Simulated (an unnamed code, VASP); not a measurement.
Au: VASP beside the unnamed code

```xyz
1
Lattice="0.0000 2.0932 2.0932 2.0932 0.0000 2.0932 2.0932 2.0932 0.0000" Properties=species:S:1:pos:R:3 pbc="T T T"
Au    0.0000    0.0000    0.0000
```

Alike in both runs: functional revPBE; k mesh 18 × 18 × 18; occupations fermi-dirac, width 0.05 eV; no spin polarisation.

The unnamed code relaxed the structure, and its values are those at the end. VASP's run is a single point on that final structure, the one shown.

```csv
,VASP,unnamed code
version,VASP 6.6.1,unnamed code
potentials or method,"VASP PAW PBE potentials, release 64 (Au)","PAW with the unnamed code's default frozen-core files, scalar-relativistic"
plane-wave cutoff (eV),500,420
valence electrons in the cell,11,19
```

|  | VASP | unnamed code | unnamed code less VASP |
| --- | --- | --- | --- |
| pressure (GPa) | -0.2 | 0.0 | +0.20 |

VASP's potentials were made for PBE, not for revPBE. VASP's potentials hold 11 valence electrons a cell and the unnamed code's 19, so a difference there can come from the potentials and not from the codes.

Neither program's run includes spin-orbit coupling.

Cost of the runs:

- unnamed code: 3.5 s of wall time on 2 threads of an Intel Xeon 6975P-C (Granite Rapids), started by `dft run input.yaml --threads 2 --pin off --max-ram 4096MiB --backend cpu --events-out ev --progress --plain --runs-dir out`.

Each run was timed once on a shared host, so it is rough. The unnamed code's time covers its whole relaxation, of 5 steps. The unnamed code was a development build.
